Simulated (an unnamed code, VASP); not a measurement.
# SiW30: VASP beside the unnamed code

```
W Si
1.0
     0.00000    6.36841    6.36841
     6.36841    0.00000    6.36841
     6.36841    6.36841    0.00000
W Si
30 1
Direct
  0.99711 0.99694 0.99717
  0.12366 0.12356 0.12393
  0.25185 0.25193 0.25266
  0.99789 0.99787 0.50613
  0.12606 0.12595 0.62030
  0.24988 0.24975 0.74257
  0.37435 0.37426 0.87201
  0.99788 0.50563 0.99842
  0.12618 0.61975 0.12641
  0.24983 0.74237 0.24998
  0.37443 0.87127 0.37471
  0.01111 0.49627 0.49682
  0.12909 0.62133 0.62142
  0.24568 0.75122 0.75159
  0.37363 0.87537 0.87577
  0.50566 0.99786 0.99842
  0.61978 0.12612 0.12646
  0.74255 0.24967 0.24996
  0.87119 0.37437 0.37474
  0.49629 0.01108 0.49680
  0.62145 0.12901 0.62131
  0.75132 0.24557 0.75159
  0.87549 0.37348 0.87582
  0.49627 0.49624 0.01157
  0.62123 0.62100 0.12942
  0.75134 0.75124 0.24593
  0.87559 0.87551 0.37373
  0.62768 0.62759 0.62796
  0.75296 0.75291 0.75336
  0.87402 0.87400 0.87454
  0.51133 0.51167 0.51294
```

Alike in both runs: functional PBE; k mesh 1 × 1 × 1; occupations methfessel-paxton of order 1, width 0.1 eV; no spin polarisation.

The unnamed code relaxed the structure, and its values are those at the end. VASP's run is a single point on that final structure, the one shown.

|  | VASP | unnamed code |
| --- | --- | --- |
| version | VASP 6.6.1 | unnamed code |
| potentials or method | VASP PAW PBE potentials, release 64 (W_sv, Si), cutoff 400 eV | plane-wave PAW DFT |
| valence electrons in the cell | 424 | 424 |

|  | VASP | unnamed code | unnamed code less VASP |
| --- | --- | --- | --- |
| rms of the force components (eV/Å) | 0.005 | 0.004 | -0.0015 |

Neither program's run includes spin-orbit coupling.

Cost of the runs:

- unnamed code: 11 s of wall time on 8 threads of an Arm Neoverse V1, started by `dft run input.yaml --threads 8 --pin off --max-ram 19783MiB --backend cpu --events-out ev --progress --plain --runs-dir out`.

Each time is that of a single run on a host shared with other jobs, which can slow it. The unnamed code's time covers its whole relaxation, of 7 steps. The unnamed code was a development build. These times show the scale of the cost.
